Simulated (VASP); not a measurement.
Set up this calculation in VASP 6.6.1, as the native input.

```yaml
Task: single point
Functional: PBE
Potentials_or_basis: VASP PAW PBE potentials, release 64 (Cd, Te)
Cutoff: 500 eV
k_mesh: 10 × 10 × 10
Occupations: gaussian, width 0.01 eV
Spin: no spin polarisation
Dipole_correction: no
Further_INCAR_settings: ALGO = Normal; EDIFF = 1e-06; NBANDS = 16
```

The structure of CdTe lies in POSCAR:

```
CdTe
1.0
    0.0000000000      3.3314210173      3.3314210173
    3.3314210173      0.0000000000      3.3314210173
    3.3314210173      3.3314210173      0.0000000000
Cd Te
1 1
Direct
    0.0000000000      0.0000000000      0.0000000000
    0.2500000000      0.2500000000      0.2500000000
```

One way to write it, as run:

INCAR

```
SYSTEM = CdTe
  ALGO = Normal
  EDIFF = 1E-6
  ENCUT = 500
  GGA = PE
  GGA_COMPAT = .False.
  ISIF = 2
  ISMEAR = 0
  LASPH = .True.
  LCHARG = .False.
  LREAL = .False.
  LWAVE = .False.
  NBANDS = 16
  NELM = 120
  PREC = Accurate
  SIGMA = 0.01
```

KPOINTS

```
k-points
0
Gamma
  10 10 10
  0 0 0
```

Potentials or basis: VASP PAW PBE potentials, release 64 (Cd, Te).

Launch:

```console
$ cat potpaw_PBE.64/Cd/POTCAR potpaw_PBE.64/Te/POTCAR > POTCAR
$ mpirun -np 1 vasp_std > vasp.out
```

Results of the run:

| Property | Result |
| --- | --- |
| Pressure | -0.6 GPa |
| Band gap on the k mesh | 0.52 eV |

Caveat: semilocal functionals underestimate gaps, and a narrow one can read as zero; spin-orbit coupling is left out, which moves the levels of the heavy elements.

It took 36 s on 1 thread of Intel Xeon 8481C, on a shared host, peak memory 0.23 GiB.
